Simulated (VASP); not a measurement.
# KBr (Fm-3m) in VASP: a series of runs

The runs below take KBr through single point, relaxation of cell and atoms, with HSE06.

Everything below comes from runs of VASP 6.6.1. Logs are shortened: lines on timing, memory, paths and dates and some standing lists are left out, and cuts for length are marked.

## Step 1: The cell of the first run

The structure is cubic, space group Fm-3m (No. 225). The conventional cell has a = 6.665 Å, b = 6.665 Å, c = 6.665 Å, α = 90.00°, β = 90.00°, γ = 90.00°. K (site symmetry m-3m) has 6 Br at 3.33 Å within 4.4 Å. Br (site symmetry m-3m) has 6 K at 3.33 Å within 4.4 Å.

## Step 2: Single point, HSE06

The input, POSCAR:

```
KBr
1.0
    0.0000000000      3.3323196701      3.3323196701
    3.3323196701      0.0000000000      3.3323196701
    3.3323196701      3.3323196701      0.0000000000
K Br
1 1
Direct
    0.0000000000      0.0000000000      0.0000000000
    0.5000000000      0.5000000000      0.5000000000
```

The input, INCAR.step1:

```
PREC = Accurate ; ENCUT = 520
EDIFF = 1E-5 ; ISMEAR = -1
SIGMA = 0.02 ; LREAL = False
LASPH = True ; NELM = 100
ALGO = Normal ; ISIF = 2
LWAVE = True ; GGA = PE
NBANDS = 15
```

The input, INCAR.step2:

```
PREC = Accurate ; ENCUT = 520
EDIFF = 1E-6 ; ISMEAR = -1
SIGMA = 0.02 ; LREAL = False
LASPH = True ; NELM = 100
ALGO = Normal ; ISIF = 2
LWAVE = False ; LCHARG = True
GGA = PE ; LHFCALC = True
HFSCREEN = 0.2079 ; PRECFOCK = Normal
LELF = True ; LVHAR = True
ISTART = 1 ; NBANDS = 15
```

The input, KPOINTS:

```
Automatic mesh
0
Gamma
  4 4 4
```

Potentials or basis: VASP PAW PBE potentials, release 64 (K_sv, Br).

Command:

```console
$ cat potpaw_PBE.64/K_sv/POTCAR potpaw_PBE.64/Br/POTCAR > POTCAR
$ cp INCAR.step1 INCAR
$ mpirun -np 1 vasp_std > vasp.out
$ cp INCAR.step2 INCAR
$ mpirun -np 1 vasp_std > vasp.out
```

OUTCAR:

```text
PREC = Accurate
   ENCUT = 520
   EDIFF = 1E-6
   ISMEAR = -1
   LREAL = False
   LASPH = True
   NELM = 100
   ISIF = 2
   GGA = PE
   LHFCALC = True
   HFSCREEN = 0.2079
   PRECFOCK = Normal
   ISTART = 1

 ion  position               nearest neighbor table
   1  0.000  0.000  0.000-
   2  0.500  0.500  0.500-

  LATTYP: Found a face centered cubic cell.
 ALAT       =     6.6646393402

  Lattice vectors:

 A1 = (   0.0000000000,   3.3323196701,   3.3323196701)
 A2 = (   3.3323196701,   0.0000000000,   3.3323196701)
 A3 = (   3.3323196701,   3.3323196701,   0.0000000000)

Analysis of symmetry for initial positions (statically):
=====================================================================
 Subroutine PRICEL returns:
 Original cell was already a primitive cell.

 Routine SETGRP: Setting up the symmetry group for a
 face centered cubic supercell.

 Subroutine GETGRP returns: Found 48 space group operations
 (whereof 48 operations were pure point group operations)
 out of a pool of 48 trial point group operations.

The static configuration has the point symmetry O_h .

Analysis of symmetry for dynamics (positions and initial velocities):
=====================================================================
 Subroutine PRICEL returns:
 Original cell was already a primitive cell.

 Routine SETGRP: Setting up the symmetry group for a
 face centered cubic supercell.

 Subroutine GETGRP returns: Found 48 space group operations
 (whereof 48 operations were pure point group operations)
 out of a pool of 48 trial point group operations.

The dynamic configuration has the point symmetry O_h .

 Subroutine INISYM returns: Found 48 space group operations
 (whereof 48 operations are pure point group operations),
 and found     1 'primitive' translations

----------------------------------------------------------------------------------------

                                     Primitive cell

  volume of cell :      74.0065

  direct lattice vectors                    reciprocal lattice vectors
     0.000000000  3.332319670  3.332319670    -0.150045629  0.150045629  0.150045629
     3.332319670  0.000000000  3.332319670     0.150045629 -0.150045629  0.150045629
     3.332319670  3.332319670  0.000000000     0.150045629  0.150045629 -0.150045629

  length of vectors
     4.712611672  4.712611672  4.712611672     0.259886652  0.259886652  0.259886652

  position of ions in fractional coordinates (direct lattice)
     0.000000000  0.000000000  0.000000000
     0.500000000  0.500000000  0.500000000

  ion indices of the primitive-cell ions
   primitive index   ion index
                 1           1
                 2           2

----------------------------------------------------------------------------------------

 KPOINTS: Automatic mesh

Automatic generation of k-mesh.
 Grid dimensions read from file:
 generate k-points for:    4    4    4

 Generating k-lattice:

  Cartesian coordinates                     Fractional coordinates (reciprocal lattice)
    -0.037511407  0.037511407  0.037511407     0.250000000  0.000000000  0.000000000
     0.037511407 -0.037511407  0.037511407     0.000000000  0.250000000  0.000000000
     0.037511407  0.037511407 -0.037511407     0.000000000  0.000000000  0.250000000

  Length of vectors
     0.064971663  0.064971663  0.064971663

  Shift w.r.t. Gamma in fractional coordinates (k-lattice)
     0.000000000  0.000000000  0.000000000

 Subroutine IBZKPT returns following result:
 ===========================================

 Found      8 irreducible k-points:

 Following reciprocal coordinates:
            Coordinates               Weight
  0.000000  0.000000  0.000000      1.000000
  0.250000  0.000000  0.000000      8.000000
  0.500000  0.000000  0.000000      4.000000
  0.250000  0.250000  0.000000      6.000000
  0.500000  0.250000  0.000000     24.000000
 -0.250000  0.250000  0.000000     12.000000
  0.500000  0.500000  0.000000      3.000000
 -0.250000  0.500000  0.250000      6.000000
   k-points           NKPTS =      8   k-points in BZ     NKDIM =     64   number of bands    NBANDS=     15
   number of dos      NEDOS =    301   number of ions     NIONS =      2
   total plane-waves  NPLWV =  46656
   dimension x,y,z NGX =    36 NGY =   36 NGZ =   36
   dimension x,y,z NGXF=    72 NGYF=   72 NGZF=   72
   ions per type =               1   1
   NGX,Y,Z   is equivalent  to a cutoff of  12.70, 12.70, 12.70 a.u.
   NGXF,Y,Z  is equivalent  to a cutoff of  25.40, 25.40, 25.40 a.u.
 SYSTEM =  unknown system
   PREC   = accura    normal or accurate (medium, high low for compatibility)
   ISTART =      1    job   : 0-new  1-cont  2-samecut
   ICHARG =      0    charge: 1-file 2-atom 10-const
   ISPIN  =      1    spin polarized calculation?
   LNONCOLLINEAR =      F non collinear calculations
   LSORBIT =      F    spin-orbit coupling
   LASPH  =      T    aspherical Exc in radial PAW
   ENCUT  =  520.0 eV  38.22 Ry    6.18 a.u.   8.76  8.76  8.76*2*pi/ulx,y,z
   NELM   =    100;   NELMIN=  2; NELMDL=  0     # of ELM steps
   EDIFF  = 0.1E-05   stopping-criterion for ELM
   LREAL  =      F    real-space projection
   EDIFFG = 0.1E-04   stopping-criterion for IOM
   NSW    =      0    number of steps for IOM
   IBRION =     -1    ionic relax: 0-MD 1-quasi-New 2-CG
   NFREE  =      0    steps in history (QN), initial steepest desc. (CG)
   ISIF   =      2    stress and relaxation
   ISYM   =      3    0-nonsym 1-usesym 2-fastsym
   POTIM  = 0.5000    time-step for ionic-motion
   TEBEG  =    0.0;   TEEND  =   0.0 temperature during run
   PSTRESS=    0.0 pullay stress
   NELECT =      16.0000    total number of electrons
   NUPDOWN=      -1.0000    fix difference up-down
   EMIN   =  10.00;   EMAX   =-10.00  energy-range for DOS
   EFERMI =   0.00;   METHOD = LEGACY
   ISMEAR =    -1;   SIGMA  =   0.02  broadening in eV -4-tet -1-fermi 0-gaus
   EFERMI_NEDOS =   21; number of points for ismear=-14 and -15
   IALGO  =     38    algorithm
   IMIX   =      1    mixing-type and parameters
     AMIX     =   0.40;   BMIX     =  1.00
     AMIX_MAG =   1.60;   BMIX_MAG =  1.00
  volume/ion in A,a.u.               =      37.00       249.71
  Fermi-wavevector in a.u.,A,eV,Ry     =   0.982558  1.856765 13.135338  0.965420
  Thomas-Fermi vector in A             =   2.113650
   LORBIT       =      0    0 simple, 1 ext, 2 COOP (PROOUT), +10 PAW based schemes
   GGA     = PE    functional components
   LHFCALC =     T    Hartree Fock is set to
   PRECFOCK=normal    Normal, Fast or Accurate (Low or Medium for compatibility)
   ENCUT4O =  -1.0   cutoff for four orbital integrals eV
   NKREDX  =     1    reduce k-point grid by
   NKREDY  =     1    reduce k-point grid by
   NKREDZ  =     1    reduce k-point grid by
   AEXX    =    0.2500 exact exchange contribution
   HFSCREEN=    0.2079 screening length (either q_TF or 0.3 A-1)
   HFSCREENC=   0.2079 screening length for correlation (either q_TF or 0.3 A-1)
   ENCUTFOCK=  -1.0 apply spherical cutoff to Coloumb kernel
   IVDW    =     0    specifies the selected vdW correction
   LEPSILON=     F    determine dielectric tensor
   LRPA    =     F    only Hartree local field effects (RPA)
 non-spin polarized calculation
  energy-cutoff  :      520.00
  volume of cell :       74.01
 maximum number of plane-waves:      2012
  NGX = 28; NGY = 28; NGZ = 28

 number of electron      15.9999998 magnetization

 Free energy of the ion-electron system (eV)
  ---------------------------------------------------
  ext. energy  EPLUGINS =         0.00000000
  ---------------------------------------------------
  free energy    TOTEN  =        -7.17258682 eV

  energy without entropy =       -7.17258682  energy(sigma->0) =       -7.17258682

 E-fermi :  -2.2491     XC(G=0):  -6.0906

 val. band max:       -2.7242353091   @ k =   0.0000   0.0000   0.0000
 cond. band min:       2.7911990278   @ k =   0.0000   0.0000   0.0000
 fundamental gap:      5.5154343369
 Fermi energy:        -2.2490751360

 k-point     1 :       0.0000    0.0000    0.0000
  band No.  band energies     occupation
      1     -32.7553      2.00000
      2     -16.0101      2.00000
      3     -14.8768      2.00000
      4     -14.8768      2.00000
      5     -14.8768      2.00000
      6      -2.7242      2.00000
      7      -2.7242      2.00000
      8      -2.7242      2.00000
      9       2.7912      0.00000
     10       6.2311      0.00000
     11       6.2311      0.00000
     12       6.2311      0.00000
     13       7.1650      0.00000
     14       7.1650      0.00000
     15       9.9377      0.00000

 k-point     2 :       0.2500    0.0000    0.0000
  band No.  band energies     occupation
      1     -32.7528      2.00000
      2     -16.0983      2.00000
      3     -14.8785      2.00000
      4     -14.8785      2.00000
      5     -14.7482      2.00000
      6      -3.3775      2.00000
      7      -2.8890      2.00000
      8      -2.8890      2.00000
      9       4.0376      0.00000
     10       6.0183      0.00000
     11       6.9556      0.00000
     12       6.9556      0.00000
     13       7.9262      0.00000
     14       7.9262      0.00000
     15      10.9356      0.00000
[... 77 lines left out ...]
      3     -14.9591      2.00000
      4     -14.9097      2.00000
      5     -14.9097      2.00000
      6      -3.5576      2.00000
      7      -3.0200      2.00000
      8      -3.0200      2.00000
      9       4.3689      0.00000
     10       5.6514      0.00000
     11       7.8827      0.00000
     12       8.1983      0.00000
     13       8.4680      0.00000
     14       9.7195      0.00000
     15       9.7195      0.00000

 k-point     8 :      -0.2500    0.5000    0.2500
  band No.  band energies     occupation
      1     -32.7488      2.00000
      2     -15.9973      2.00000
      3     -14.9341      2.00000
      4     -14.9341      2.00000
      5     -14.7831      2.00000
      6      -3.3211      2.00000
      7      -3.3211      2.00000
      8      -3.2520      2.00000
      9       5.8866      0.00000
     10       5.8866      0.00000
     11       6.7501      0.00000
     12       7.6559      0.00000
     13       9.3209      0.00000
     14       9.7533      0.00000
     15       9.9164      0.00000

------------------------ aborting loop because EDIFF is reached ----------------------------------------

  FORCE on cell =-STRESS in cart. coord.  units (eV):
  Direction    XX          YY          ZZ          XY          YZ          ZX
  --------------------------------------------------------------------------------------
  -------------------------------------------------------------------------------------
  Total        0.0137062      0.0137062      0.0137062     -0.0000000     -0.0000000      0.0000000
  in kB        0.2967269      0.2967269      0.2967269     -0.0000000     -0.0000000      0.0000000
  external PRESSURE =       0.2967269 kB  Pullay stress =       0.0000000 kB

 VOLUME and BASIS-vectors are now :
 -----------------------------------------------------------------------------
  energy-cutoff  :      520.00
  volume of cell :       74.01
      direct lattice vectors                 reciprocal lattice vectors
     0.000000000  3.332319670  3.332319670    -0.150045629  0.150045629  0.150045629
     3.332319670  0.000000000  3.332319670     0.150045629 -0.150045629  0.150045629
     3.332319670  3.332319670  0.000000000     0.150045629  0.150045629 -0.150045629

 POSITION                                       TOTAL-FORCE (eV/Angst)
 -----------------------------------------------------------------------------------
      0.00000      0.00000      0.00000        -0.000000     -0.000000     -0.000000
      3.33232      3.33232      3.33232         0.000000      0.000000      0.000000
 -----------------------------------------------------------------------------------
    total drift:                               -0.000000     -0.000000     -0.000000

  FREE ENERGIE OF THE ION-ELECTRON SYSTEM (eV)
  ---------------------------------------------------
  free  energy   TOTEN  =        -7.1725868243 eV

  energy  without entropy=       -7.1725868243  energy(sigma->0) =       -7.17258682
```

Run time: 8.3 min. Hardware: 1 thread of Intel Xeon Platinum 8488C (Sapphire Rapids), shared host; peak memory 0.32 GiB.

Results:

- Free energy: -7.1726 eV
- Pressure: 0.0 GPa
- Band gap on the k mesh: 5.52 eV

Levels at points of the mesh, in eV from the valence-band top:
| k point | band 6 | band 7 | band 8 | band 9 | band 10 | band 11 |
| --- | --- | --- | --- | --- | --- | --- |
| (0.00, 0.00, 0.00) | 0.00 | 0.00 | 0.00 | 5.52 | 8.96 | 8.96 |
| (0.50, 0.00, 0.00) | -1.17 | -0.32 | -0.32 | 7.68 | 9.47 | 11.28 |
| (0.50, 0.50, 0.00) | -0.83 | -0.30 | -0.30 | 7.09 | 8.38 | 10.61 |

Caveat: the PAW data sets were made with another functional, which shifts forces and pressure a little.

(Part 1 of 2 ends here.)
